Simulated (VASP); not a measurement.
A run of VASP 6.6.1 is set up as follows.

The input POSCAR:

```
CaO
1.0
    0.0000000000      2.3974236343      2.3974236343
    2.3974236343      0.0000000000      2.3974236343
    2.3974236343      2.3974236343      0.0000000000
Ca O
1 1
Direct
    0.5000000000      0.5000000000      0.5000000000
    0.0000000000      0.0000000000      0.0000000000
```

The input INCAR.step1:

```
PREC = Accurate ; ENCUT = 1480
ISMEAR = 0 ; SIGMA = 0.05
LREAL = F ; LASPH = T
NELM = 120 ; NBANDS = 15
GGA = PE ; ALGO = Normal
EDIFF = 1E-5 ; LWAVE = T
LCHARG = F ; GGA_COMPAT = F
```

The input INCAR.step2:

```
PREC = Accurate ; ENCUT = 1480
EDIFF = 1E-6 ; ISMEAR = 0
SIGMA = 0.05 ; LREAL = F
LASPH = T ; NELM = 120
ALGO = Normal ; ISIF = 2
LWAVE = F ; LCHARG = F
METAGGA = R2SCAN ; LMIXTAU = T
NBANDS = 15 ; ISTART = 1
GGA_COMPAT = F
```

KPOINTS

```
regular mesh
0
Gamma
  8 8 8
```

Potentials or basis: VASP PAW PBE potentials, release 64 (Ca_sv, O_h).

Launch:

```bash
$ cat potpaw_PBE.64/Ca_sv/POTCAR potpaw_PBE.64/O_h/POTCAR > POTCAR
$ cp INCAR.step1 INCAR
$ mpirun -np 1 vasp_std > vasp.out
$ cp INCAR.step2 INCAR
$ mpirun -np 1 vasp_std > vasp.out
```

Question: What does it give for the band gap on the k mesh?

Answer: 4.19 eV (least direct gap 4.56 eV).

Question: What does it give for the pressure?

Answer: 1.0 GPa.

Caveat: the PAW data sets were made with another functional, which shifts forces and pressure a little. A k mesh can miss the band edges.

Timing: the r2SCAN single point behind this (2 atoms in its input) took 5.4 min on one MPI rank of Intel Xeon Platinum 8259CL (Skylake/Cascade Lake). The host was shared with other jobs, which can slow a run.
